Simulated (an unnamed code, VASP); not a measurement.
# SiW3: VASP beside the unnamed code

The input INCAR:

```
  ALGO = Fast
  EDIFF = 1E-6
  ENCUT = 520
  GGA = PS
  ISIF = 2
  ISMEAR = 0
  LASPH = True
  LCHARG = False
  LREAL = False
  LWAVE = False
  NBANDS = 31
  NELM = 80
  PREC = Accurate
  SIGMA = 0.15
```

The input KPOINTS:

```
k-points
0
Gamma
  14 14 14
```

The input POSCAR:

```
SiW3
1.0
   -2.5771952861      2.5771952861      2.5771952861
    2.5771952861     -2.5771952861      2.5771952861
    2.5771952861      2.5771952861     -2.5771952861
Si W
1 3
Direct
   -0.0145507018     -0.0145507018      0.0000000000
    0.5000000000      0.5000000000      0.0000000000
    0.5000000000      0.0000000000      0.5000000000
    0.0000000000      0.5000000000      0.5000000000
```

Input for the unnamed code:

```yaml
crystal:
  lattice:
    - [-2.5771952861, 2.5771952861, 2.5771952861]
    - [2.5771952861, -2.5771952861, 2.5771952861]
    - [2.5771952861, 2.5771952861, -2.5771952861]
  atoms:
    - { symbol: Si, position: [-0.0145507018, -0.0145507018, 0.0] }
    - { symbol: W, position: [0.5, 0.5, 0.0] }
    - { symbol: W, position: [0.5, 0.0, 0.5] }
    - { symbol: W, position: [0.0, 0.5, 0.5] }
basis:
  ecutwfc: 420
kpoints:
  mp_grid: { grid: [14, 14, 14] }
hamiltonian:
  xc: pbesol
scf:
  occupations: { method: gaussian, width: 0.15 }
output:
  forces: true
  stress: true
  eigenvalues: true
```

Change from the starting cell: all Si atoms moved +0.075 Å, as atom 1 towards its neighbour atom 2 (W) at 2.577 Å.

Alike in both runs: task single point; functional PBEsol; k mesh 14 × 14 × 14; occupations gaussian, width 0.15 eV; no spin polarisation.

|  | VASP | unnamed code |
| --- | --- | --- |
| version | VASP 6.6.1 | unnamed code |
| potentials or method | VASP PAW PBE potentials, release 64 (Si, W_sv) | scalar-relativistic, plane waves, PAW |
| plane-wave cutoff (eV) | 520 | 420 |
| valence electrons in the cell | 46 | 46 |

VASP gave:

* gap on the k mesh at the Fermi level (eV): none
* pressure (GPa): 0.8
* traceless stress, the component that is largest in VASP (GPa): 0.49
* rms of the force components (eV/Å): 0.245

**Question.** Which values does the unnamed code return?

**Answer.** gap on the k mesh at the Fermi level (eV): none; pressure (GPa): 0.2; traceless stress, the component that is largest in VASP (GPa): 0.48; rms of the force components (eV/Å): 0.243.

VASP's potentials were made for PBE, not for PBEsol. Atom by atom the forces differ by 0.001 eV/Å (rms over components). A gap of «none» marks a metal or a gap that the smearing closes.

Neither program's run includes spin-orbit coupling.

How long it took:

|  | VASP | unnamed code |
| --- | --- | --- |
| wall time | not given | 58 s |
| run on | 1 core | 1 thread |
| processor | Intel Xeon 8259CL | Intel Xeon Platinum 8259CL (Skylake/Cascade Lake) |
| launch command | `mpirun -np 1 vasp_std > vasp.out` | `dft run input.yaml --threads 1 --pin off --max-ram 2560MiB --backend cpu --events-out ev --progress --plain --runs-dir out` |

Each run was timed once on a shared host, so it is rough. A time includes anything else that the run computed. The unnamed code was a development build. These times show the scale of the cost.
